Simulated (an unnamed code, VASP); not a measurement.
Mg15Sn in VASP and in the unnamed code

The input POSCAR:

```
Mg15Sn
1.0
    6.3386268038      0.0000000000      0.0000000000
   -3.1693134019      5.4894118372      0.0000000000
    0.0000000000      0.0000000000     10.3275150900
Mg Sn
15 1
Direct
    0.0000000000      0.0000000000      0.0000000000
    0.9989099900      0.4994549950      0.5000000000
    0.0003659900      0.5001829950      0.0000000000
    0.5005450050      0.4994549950      0.5000000000
    0.4998170050      0.5001829950      0.0000000000
    0.5005450050      0.0010900100      0.5000000000
    0.4998170050      0.9996340100      0.0000000000
    0.1671143400      0.3342286800      0.2500744400
    0.1671143400      0.3342286800      0.7499255600
    0.1671143400      0.8328856600      0.2500744400
    0.1671143400      0.8328856600      0.7499255600
    0.6657713200      0.8328856600      0.2500744400
    0.6657713200      0.8328856600      0.7499255600
    0.6666666667      0.3333333333      0.2498133300
    0.6666666667      0.3333333333      0.7501866700
    0.0000000000      0.0000000000      0.5000000000
```

The input INCAR.step1:

```
ALGO     = Normal         # electronic algorithm
EDIFF    = 1E-4           # SCF threshold, eV
ENCUT    = 520            # plane-wave cutoff, eV
GGA      = PE             # functional
ISMEAR   = -1             # smearing method
LASPH    = T              # aspherical terms in the spheres
LCHARG   = F              # write CHGCAR
LREAL    = Auto         
LWAVE    = T              # write WAVECAR
NBANDS   = 36             # bands
NELM     = 100            # most SCF steps
PREC     = Accurate       # precision mode
SIGMA    = 0.05           # smearing width, eV
```

INCAR.step2

```
ALGO     = Normal         # electronic algorithm
EDIFF    = 1E-8           # SCF threshold, eV
ENCUT    = 520            # plane-wave cutoff, eV
ISIF     = 2              # what is computed and relaxed
ISMEAR   = -1             # smearing method
ISTART   = 1            
LASPH    = T              # aspherical terms in the spheres
LCHARG   = F              # write CHGCAR
LEFG     = T            
LMIXTAU  = T            
LREAL    = Auto         
LWAVE    = F              # write WAVECAR
METAGGA  = R2SCAN         # meta-GGA
NBANDS   = 36             # bands
NELM     = 100            # most SCF steps
PREC     = Accurate       # precision mode
SIGMA    = 0.05           # smearing width, eV
```

The input KPOINTS:

```
k-points
0
Gamma
  6 6 4
```

Input for the unnamed code:

```yaml
crystal:
  lattice:
    - [6.3386268038, 0.0, 0.0]
    - [-3.1693134019, 5.4894118372, 0.0]
    - [0.0, 0.0, 10.32751509]
  atoms:
    - { symbol: Mg, position: [0.0, 0.0, 0.0] }
    - { symbol: Mg, position: [0.99890999, 0.499454995, 0.5] }
    - { symbol: Mg, position: [0.00036599, 0.500182995, 0.0] }
    - { symbol: Mg, position: [0.500545005, 0.499454995, 0.5] }
    - { symbol: Mg, position: [0.499817005, 0.500182995, 0.0] }
    - { symbol: Mg, position: [0.500545005, 0.00109001, 0.5] }
    - { symbol: Mg, position: [0.499817005, 0.99963401, 0.0] }
    - { symbol: Mg, position: [0.16711434, 0.33422868, 0.25007444] }
    - { symbol: Mg, position: [0.16711434, 0.33422868, 0.74992556] }
    - { symbol: Mg, position: [0.16711434, 0.83288566, 0.25007444] }
    - { symbol: Mg, position: [0.16711434, 0.83288566, 0.74992556] }
    - { symbol: Mg, position: [0.66577132, 0.83288566, 0.25007444] }
    - { symbol: Mg, position: [0.66577132, 0.83288566, 0.74992556] }
    - { symbol: Mg, position: [0.6666666667, 0.3333333333, 0.24981333] }
    - { symbol: Mg, position: [0.6666666667, 0.3333333333, 0.75018667] }
    - { symbol: Sn, position: [0.0, 0.0, 0.5] }
kpoints:
  mp_grid: { grid: [6, 6, 4] }
scf:
  occupations: { method: fermi_dirac, width: 0.05 }
hamiltonian:
  xc: r2scan
  pseudopotentials: { kind: paw }
output:
  forces: true
  stress: true
  populations: true
  efg:
    quadrupole_moments_barn: { Mg: 0.1994, Sn: -0.132 }
    contact_densities: true
```

Alike in both runs: task electric field gradients; functional r2SCAN; k mesh 6 × 6 × 4; occupations fermi-dirac, width 0.05 eV; no spin polarisation.

```csv
,VASP,unnamed code
version,VASP 6.6.1,unnamed code
potentials or method,"VASP PAW PBE potentials, release 64 (Mg, Sn_d)","plane-wave PAW, scalar-relativistic"
plane-wave cutoff (eV),520,500
valence electrons in the cell,44,164
```

```csv
,VASP,unnamed code,unnamed code less VASP
pressure (GPa),-0.1,0.2,+0.28
rms of the force components (eV/Å),0.011,0.012,+0.0003
size of Vzz on the site where it differs most (V/Å²),1.6,1.8,+0.24
```

VASP's potentials were made for PBE, not for r2SCAN. Atom by atom the forces differ by 0.001 eV/Å (rms over components). With one functional, cell and mesh, what is left measures potentials, basis and numerics. VASP's potentials hold 44 valence electrons a cell and the unnamed code's 164, so a difference there can come from the potentials and not from the codes.

Run times:

|  | VASP | unnamed code |
| --- | --- | --- |
| wall time | not given | 191 s |
| run on | 1 core | 1 thread |
| processor | AMD EPYC 9R14 (Zen 4) | Arm Neoverse V1 |
| launch command | `mpirun -np 1 vasp_std > vasp.out` | `dft run input.yaml --threads 1 --pin off --max-ram 2560MiB --backend cpu --events-out ev --progress --plain --runs-dir out` |

Each time is that of a single run on a host shared with other jobs, which can slow it. A run may also have computed things that aren't shown. The unnamed code was a development build.
